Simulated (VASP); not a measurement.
A run of VASP 6.6.1 is set up as follows.

Contents of INCAR:

```
SYSTEM = MnAs
PREC = Accurate
ENCUT = 520
EDIFF = 1E-6
ISMEAR = -5
SIGMA = 0.1
LREAL = .False.
LASPH = .True.
NELM = 80
ALGO = Normal
ISIF = 2
LWAVE = .False.
LCHARG = .True.
GGA = PS
LELF = .True.
LVHAR = .True.
NBANDS = 46
```

KPOINTS

```
Automatic mesh
0
Gamma
  5 7 4
  0 0 0
```

File POSCAR:

```
MnAs
1.0
    5.8064837800      0.0000000000      0.0000000000
    0.0000000000      3.7257391700      0.0000000000
    0.0000000000      0.0000000000      6.4596523400
As Mn
4 4
Direct
    0.2745000000      0.2500000000      0.9184000000
    0.2255000000      0.7500000000      0.4184000000
    0.7745000000      0.2500000000      0.5816000000
    0.7255000000      0.7500000000      0.0816000000
    0.9953000000      0.2500000000      0.2229000000
    0.5047000000      0.7500000000      0.7229000000
    0.4953000000      0.2500000000      0.2771000000
    0.0047000000      0.7500000000      0.7771000000
```

Potentials or basis: VASP PAW PBE potentials, release 64 (As, Mn_pv).

Command:

```console
$ cat potpaw_PBE.64/As/POTCAR potpaw_PBE.64/Mn_pv/POTCAR > POTCAR
$ mpirun -np 1 vasp_std > vasp.out
```

Question: Predict the band gap on the k mesh.

Answer: Zero (bands 36 and 37 overlap by 0.09 eV).

Question: Estimate the largest force.

Answer: 0.415 eV/Å.

Forces on the atoms (eV/Å):
```
As  -0.049  0.000  0.042
As   0.049  0.000  0.042
As  -0.049  0.000 -0.042
As   0.049  0.000 -0.042
Mn   0.194  0.000 -0.367
Mn  -0.194  0.000 -0.367
Mn   0.194  0.000  0.367
Mn  -0.194  0.000  0.367
```

Caveat: the cell stands under tension; the PAW data sets were made with another functional, which shifts forces and pressure a little; the run has no spin polarisation; tetrahedron occupations give inexact forces and stress in metals. Spin polarisation is off, so any magnetic state and its effect on volume and gap are missing.

Run time: a run of the PBEsol single point behind this (8 atoms in its input) took 5.7 min (wall time) on one MPI rank of AMD EPYC 7R43 (Zen 3). The host was shared with other jobs, which can slow a run.
